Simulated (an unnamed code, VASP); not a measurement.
# Two plane-wave programs on MoN2

```
Mo N
1.0
     4.34805    0.00000    0.00000
     0.00000    4.34805    0.00000
     0.00000    0.00000    2.76746
Mo N
2 4
Direct
  0.00000 0.00000 0.00000
  0.50000 0.50000 0.00000
  0.61165 0.88835 0.50000
  0.38835 0.11165 0.50000
  0.11165 0.61165 0.50000
  0.88835 0.38835 0.50000
```

Alike in both runs: functional PBEsol; k mesh 6 × 6 × 10; occupations fermi-dirac, width 0.05 eV; no spin polarisation; Hubbard terms Mo d U = 2.0 eV.

```csv
,VASP,unnamed code
version,VASP 6.6.1,unnamed code
potentials or method,"VASP PAW PBE potentials, release 64 (Mo_sv, N)",unnamed-code PAW
plane-wave cutoff (eV),520,420
valence electrons in the cell,48,48
task,single point,band structure
```

|  | VASP | unnamed code | unnamed code less VASP |
| --- | --- | --- | --- |
| gap on the k mesh at the Fermi level (eV) | none | none | - |
| pressure (GPa) | -10.8 | -13.5 | -2.79 |
| traceless stress, the component that is largest in VASP (GPa) | -0.26 | -0.07 | +0.190 |
| rms of the force components (eV/Å) | 0.073 | 0.015 | -0.0587 |

VASP's potentials were made for PBE, not for PBEsol. The programs project onto different local orbitals, so the same U acts differently, and such runs can settle in different states. Atom by atom the forces differ by 0.088 eV/Å (rms over components). A gap of «none» marks a metal or a gap that the smearing closes.

Cost of the runs:

|  | VASP | unnamed code |
| --- | --- | --- |
| wall time | not given | 8.7 s |
| run on | 1 core | 2 threads |
| processor | virtual AMD Turin | Arm Neoverse V1 |
| launch command | `mpirun -np 1 vasp_std > vasp.out` | `dft run input.yaml --threads 2 --pin off --max-ram 5632MiB --backend cpu --events-out ev --progress --plain --runs-dir out` |

Each run was timed once on a host shared with other jobs, which can slow it. A run may also have computed things that aren't shown. The unnamed code was a development build. These times show the scale of the cost.
